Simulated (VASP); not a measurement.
# Ir (Fm-3m) in VASP: a series of runs

The runs below take Ir through single point, relaxation of cell and atoms, with PBE.

Program: VASP 6.6.1. These are calculated values, not measurements. Logs are shortened: lines on timing, memory, paths and dates and some standing lists are left out, and cuts for length are marked.

## (1) The cell of the first run

It takes space group Fm-3m (No. 225, cubic). Conventional cell: a = 3.871 Å, b = 3.871 Å, c = 3.871 Å, α = 90.00°, β = 90.00°, γ = 90.00°. Ir (site symmetry m-3m) has 12 Ir at 2.74 Å within 3.6 Å.

## (2) Single point, PBE

The input, INCAR:

```
  PREC = Accurate
  ENCUT = 500
  EDIFF = 1E-6
  ISMEAR = -1
  SIGMA = 0.05
  LREAL = False
  LASPH = True
  NELM = 120
  ALGO = Normal
  ISIF = 2
  LWAVE = False
  LCHARG = False
  GGA = PE
  NBANDS = 10
  GGA_COMPAT = False
```

The input, KPOINTS:

```
Automatic mesh
0
Gamma
  19 19 19
```

The input, POSCAR:

```
Ir
1.0
    0.0000000000      1.9357497200      1.9357497200
    1.9357497200      0.0000000000      1.9357497200
    1.9357497200      1.9357497200      0.0000000000
Ir
1
Direct
    0.0000000000      0.0000000000      0.0000000000
```

Potentials or basis: VASP PAW PBE potentials, release 64 (Ir).

On the command line:

```console
$ cat potpaw_PBE.64/Ir/POTCAR > POTCAR
$ mpirun -np 1 vasp_std > vasp.out
```

OUTCAR:

```text
PREC = Accurate
   ENCUT = 500
   EDIFF = 1E-6
   ISMEAR = -1
   LREAL = False
   LASPH = True
   NELM = 120
   ISIF = 2
   GGA = PE

 ion  position               nearest neighbor table
   1  0.000  0.000  0.000-

  LATTYP: Found a face centered cubic cell.
 ALAT       =     3.8714994400

  Lattice vectors:

 A1 = (   0.0000000000,   1.9357497200,   1.9357497200)
 A2 = (   1.9357497200,   0.0000000000,   1.9357497200)
 A3 = (   1.9357497200,   1.9357497200,   0.0000000000)

Analysis of symmetry for initial positions (statically):
=====================================================================
 Subroutine PRICEL returns:
 Original cell was already a primitive cell.

 Routine SETGRP: Setting up the symmetry group for a
 face centered cubic supercell.

 Subroutine GETGRP returns: Found 48 space group operations
 (whereof 48 operations were pure point group operations)
 out of a pool of 48 trial point group operations.

The static configuration has the point symmetry O_h .

Analysis of symmetry for dynamics (positions and initial velocities):
=====================================================================
 Subroutine PRICEL returns:
 Original cell was already a primitive cell.

 Routine SETGRP: Setting up the symmetry group for a
 face centered cubic supercell.

 Subroutine GETGRP returns: Found 48 space group operations
 (whereof 48 operations were pure point group operations)
 out of a pool of 48 trial point group operations.

The dynamic configuration has the point symmetry O_h .

 Subroutine INISYM returns: Found 48 space group operations
 (whereof 48 operations are pure point group operations),
 and found     1 'primitive' translations

----------------------------------------------------------------------------------------

                                     Primitive cell

  volume of cell :      14.5070

  direct lattice vectors                    reciprocal lattice vectors
     0.000000000  1.935749720  1.935749720    -0.258297855  0.258297855  0.258297855
     1.935749720  0.000000000  1.935749720     0.258297855 -0.258297855  0.258297855
     1.935749720  1.935749720  0.000000000     0.258297855  0.258297855 -0.258297855

  length of vectors
     2.737563507  2.737563507  2.737563507     0.447385008  0.447385008  0.447385008

  position of ions in fractional coordinates (direct lattice)
     0.000000000  0.000000000  0.000000000

  ion indices of the primitive-cell ions
   primitive index   ion index
                 1           1

----------------------------------------------------------------------------------------

 KPOINTS: Automatic mesh

Automatic generation of k-mesh.
 Grid dimensions read from file:
 generate k-points for:   19   19   19

 Generating k-lattice:

  Cartesian coordinates                     Fractional coordinates (reciprocal lattice)
    -0.013594624  0.013594624  0.013594624     0.052631579  0.000000000  0.000000000
     0.013594624 -0.013594624  0.013594624     0.000000000  0.052631579  0.000000000
     0.013594624  0.013594624 -0.013594624     0.000000000  0.000000000  0.052631579

  Length of vectors
     0.023546579  0.023546579  0.023546579

  Shift w.r.t. Gamma in fractional coordinates (k-lattice)
     0.000000000  0.000000000  0.000000000

 Subroutine IBZKPT returns following result:
 ===========================================

 Found    220 irreducible k-points:

 Following reciprocal coordinates:
            Coordinates               Weight
  0.000000  0.000000  0.000000      1.000000
  0.052632  0.000000  0.000000      8.000000
  0.105263  0.000000  0.000000      8.000000
  0.157895  0.000000  0.000000      8.000000
  0.210526  0.000000  0.000000      8.000000
  0.263158  0.000000  0.000000      8.000000
[... 16 lines left out ...]
 -0.315789  0.052632  0.000000     24.000000
 -0.263158  0.052632  0.000000     24.000000
 [... further k-points ...]
   k-points           NKPTS =    220   k-points in BZ     NKDIM =    220   number of bands    NBANDS=     10
   number of dos      NEDOS =    301   number of ions     NIONS =      1
   total plane-waves  NPLWV =   8000
   dimension x,y,z NGX =    20 NGY =   20 NGZ =   20
   dimension x,y,z NGXF=    40 NGYF=   40 NGZF=   40
   ions per type =               1
   NGX,Y,Z   is equivalent  to a cutoff of  12.15, 12.15, 12.15 a.u.
   NGXF,Y,Z  is equivalent  to a cutoff of  24.29, 24.29, 24.29 a.u.
 SYSTEM =  unknown system
   PREC   = accura    normal or accurate (medium, high low for compatibility)
   ISTART =      0    job   : 0-new  1-cont  2-samecut
   ICHARG =      2    charge: 1-file 2-atom 10-const
   ISPIN  =      1    spin polarized calculation?
   LNONCOLLINEAR =      F non collinear calculations
   LSORBIT =      F    spin-orbit coupling
   LASPH  =      T    aspherical Exc in radial PAW
   ENCUT  =  500.0 eV  36.75 Ry    6.06 a.u.   4.99  4.99  4.99*2*pi/ulx,y,z
   NELM   =    120;   NELMIN=  2; NELMDL= -5     # of ELM steps
   EDIFF  = 0.1E-05   stopping-criterion for ELM
   LREAL  =      F    real-space projection
[... 7 lines left out ...]
   TEBEG  =    0.0;   TEEND  =   0.0 temperature during run
   PSTRESS=    0.0 pullay stress
   NELECT =       9.0000    total number of electrons
   NUPDOWN=      -1.0000    fix difference up-down
   EMIN   =  10.00;   EMAX   =-10.00  energy-range for DOS
   EFERMI =   0.00;   METHOD = LEGACY
   ISMEAR =    -1;   SIGMA  =   0.05  broadening in eV -4-tet -1-fermi 0-gaus
   EFERMI_NEDOS =   21; number of points for ismear=-14 and -15
   IALGO  =     38    algorithm
   IMIX   =      4    mixing-type and parameters
     AMIX     =   0.40;   BMIX     =  1.00
     AMIX_MAG =   1.60;   BMIX_MAG =  1.00
  volume/ion in A,a.u.               =      14.51        97.90
  Fermi-wavevector in a.u.,A,eV,Ry     =   1.396250  2.638530 26.524742  1.949514
  Thomas-Fermi vector in A             =   2.519622
   LORBIT       =      0    0 simple, 1 ext, 2 COOP (PROOUT), +10 PAW based schemes
   GGA     = PE    functional components
   LHFCALC =     F    Hartree Fock is set to
   AEXX    =    0.0000 exact exchange contribution
   IVDW    =     0    specifies the selected vdW correction
   LEPSILON=     F    determine dielectric tensor
   LRPA    =     F    only Hartree local field effects (RPA)
 non-spin polarized calculation
  energy-cutoff  :      500.00
  volume of cell :       14.51
 maximum number of plane-waves:       378
   NGX =  9   NGY =  9   NGZ =  9

 number of electron       9.0000000 magnetization

 Free energy of the ion-electron system (eV)
  ---------------------------------------------------
  ext. energy  EPLUGINS =         0.00000000
  ---------------------------------------------------
  free energy    TOTEN  =        -8.84808310 eV

  energy without entropy =       -8.83756259  energy(sigma->0) =       -8.84282285

 E-fermi :   9.9553     XC(G=0): -13.8384

 val. band max:        9.9529340305   @ k =   0.4737   0.3684   0.0000
 cond. band min:       9.9633044714   @ k =  -0.1579   0.1579   0.0000
 fundamental gap:      0.0103704409
 Fermi energy:         9.9552909603

 k-point     1 :       0.0000    0.0000    0.0000
  band No.  band energies     occupation
      1      -0.8754      2.00000
      2       6.2383      2.00000
      3       6.2383      2.00000
      4       6.2383      2.00000
      5       8.8220      2.00000
      6       8.8220      2.00000
      7      24.3470      0.00000
      8      29.7848      0.00000
      9      29.7848      0.00000
     10      29.7848      0.00000

 k-point     2 :       0.0526    0.0000    0.0000
  band No.  band energies     occupation
      1      -0.7550      2.00000
      2       6.1745      2.00000
      3       6.2904      2.00000
      4       6.2904      2.00000
      5       8.7886      2.00000
      6       8.7886      2.00000
      7      24.5532      0.00000
      8      29.1127      0.00000
      9      29.9805      0.00000
     10      29.9805      0.00000

 k-point     3 :       0.1053    0.0000    0.0000
  band No.  band energies     occupation
      1      -0.4046      2.00000
      2       6.0077      2.00000
      3       6.4293      2.00000
      4       6.4293      2.00000
      5       8.7128      2.00000
      6       8.7128      2.00000
      7      25.1251      0.00000
      8      27.7588      0.00000
      9      30.5506      0.00000
     10      30.5506      0.00000

 k-point     4 :       0.1579    0.0000    0.0000
  band No.  band energies     occupation
      1       0.1396      2.00000
      2       5.8075      2.00000
      3       6.5951      2.00000
      4       6.5951      2.00000
      5       8.6707      2.00000
      6       8.6707      2.00000
      7      25.8628      0.00000
      8      26.3298      0.00000
      9      31.4455      0.00000
     10      31.4455      0.00000
[... 222 lines left out ...]
 k-point    22 :      -0.3684    0.0526    0.0000
  band No.  band energies     occupation
      1       2.2224      2.00000
      2       6.2376      2.00000
      3       6.3621      2.00000
      4       7.3722      2.00000
      5      10.0008      0.57396
      6      10.7852      0.00000
      7      19.3292      0.00000
      8      24.7742      0.00000
      9      29.9128      0.00000
     10      31.4203      0.00000

 k-point    23 :      -0.3158    0.0526    0.0000
  band No.  band energies     occupation
      1       2.0872      2.00000
      2       6.3532      2.00000
      3       6.4816      2.00000
      4       6.5151      2.00000
      5       9.4299      1.99995
      6      10.2499      0.00551
      7      21.1120      0.00000
      8      25.5491      0.00000
      9      30.8400      0.00000
     10      33.0480      0.00000

 k-point    24 :      -0.2632    0.0526    0.0000
  band No.  band energies     occupation
      1       1.7231      2.00000
      2       5.7949      2.00000
      3       6.5874      2.00000
      4       6.6774      2.00000
      5       8.8870      2.00000
      6       9.7064      1.98632
      7      22.8253      0.00000
      8      26.4190      0.00000
      9      31.7557      0.00000
     10      33.2633      0.00000

 [... further k-points ...]

------------------------ aborting loop because EDIFF is reached ----------------------------------------

  FORCE on cell =-STRESS in cart. coord.  units (eV):
  Direction    XX          YY          ZZ          XY          YZ          ZX
  --------------------------------------------------------------------------------------
  -------------------------------------------------------------------------------------
  Total        0.0400438      0.0400438      0.0400438      0.0000000      0.0000000     -0.0000000
  in kB        4.4225054      4.4225054      4.4225054      0.0000000      0.0000000     -0.0000000
  external PRESSURE =       4.4225054 kB  Pullay stress =       0.0000000 kB

 VOLUME and BASIS-vectors are now :
 -----------------------------------------------------------------------------
  energy-cutoff  :      500.00
  volume of cell :       14.51
      direct lattice vectors                 reciprocal lattice vectors
     0.000000000  1.935749720  1.935749720    -0.258297855  0.258297855  0.258297855
     1.935749720  0.000000000  1.935749720     0.258297855 -0.258297855  0.258297855
     1.935749720  1.935749720  0.000000000     0.258297855  0.258297855 -0.258297855

 POSITION                                       TOTAL-FORCE (eV/Angst)
 -----------------------------------------------------------------------------------
      0.00000      0.00000      0.00000         0.000000      0.000000      0.000000
 -----------------------------------------------------------------------------------
    total drift:                                0.000000     -0.000000      0.000000

  FREE ENERGIE OF THE ION-ELECTRON SYSTEM (eV)
  ---------------------------------------------------
  free  energy   TOTEN  =        -8.8480830993 eV

  energy  without entropy=       -8.8375625920  energy(sigma->0) =       -8.84282285
```

It took 25 s on 1 thread of Intel Xeon (Emerald Rapids), shared host; peak memory 0.15 GiB.

What came out:

| Quantity | Value |
| --- | --- |
| Free energy | -8.8481 eV |
| Pressure | 0.4 GPa |
| Band gap on the k mesh | zero (an odd number of electrons rules out a gap without spin polarisation) |

Caveat: spin-orbit coupling is left out, which moves the levels of the heavy elements.

## (3) Relaxation of cell and atoms, PBE

The input, INCAR:

```
SYSTEM = Ir
  PREC = Accurate
  ENCUT = 500
  EDIFF = 1E-7
  ISMEAR = -1
  SIGMA = 0.05
  LREAL = .FALSE.
  LASPH = .TRUE.
  NELM = 120
  ALGO = Normal
  ISIF = 3
  LWAVE = .FALSE.
  LCHARG = .FALSE.
  GGA = PE
  IBRION = 2
  NSW = 60
  EDIFFG = -0.005
  GGA_COMPAT = .FALSE.
  NELMIN = 4
```

The input, KPOINTS:

```
regular mesh
0
G
  19 19 19
  0 0 0
```

POSCAR is that of step 2.

Potentials or basis: VASP PAW PBE potentials, release 64 (Ir).

On the command line:

```console
$ cat potpaw_PBE.64/Ir/POTCAR > POTCAR
$ mpirun -np 1 vasp_std > vasp.out
```

It took 45 s on 1 thread of Intel Xeon (Emerald Rapids), shared host; peak memory 0.16 GiB.

The run converged. Its results:

| Item | Value |
| --- | --- |
| Free energy | -8.8481 eV |
| Relaxed volume | 14.52 Å³/atom |
| Relaxed cell | a = 2.739 Å, b = 2.739 Å, c = 2.739 Å, α = 60.00°, β = 60.00°, γ = 60.00° |
| Space group after relaxing (to 0.1 Å) | Fm-3m (No. 225) |
| Energy gained by relaxing | 0.0 meV/atom |
| Ionic steps | 3 |
| Pressure after relaxing | 0.0 GPa |
| Band gap on the k mesh | zero (an odd number of electrons rules out a gap without spin polarisation) |

Final structure:
```cif
data_structure
_symmetry_space_group_name_H-M 'P 1'
_symmetry_Int_Tables_number 1
_cell_length_a 2.7387
_cell_length_b 2.7387
_cell_length_c 2.7387
_cell_angle_alpha 60.000
_cell_angle_beta 60.000
_cell_angle_gamma 60.000
_cell_volume 14.52
loop_
_atom_site_label
_atom_site_type_symbol
_atom_site_fract_x
_atom_site_fract_y
_atom_site_fract_z
_atom_site_occupancy
Ir1 Ir 0.00000 0.00000 0.00000 1
```

Levels at points of the mesh, in eV from the Fermi level:
```
           k point  band 2  band 3  band 4  band 5  band 6  band 7
(0.00, 0.00, 0.00)   -3.71   -3.71   -3.71   -1.13   -1.13   14.39
```

Caveat: spin-orbit coupling is left out, which moves the levels of the heavy elements.
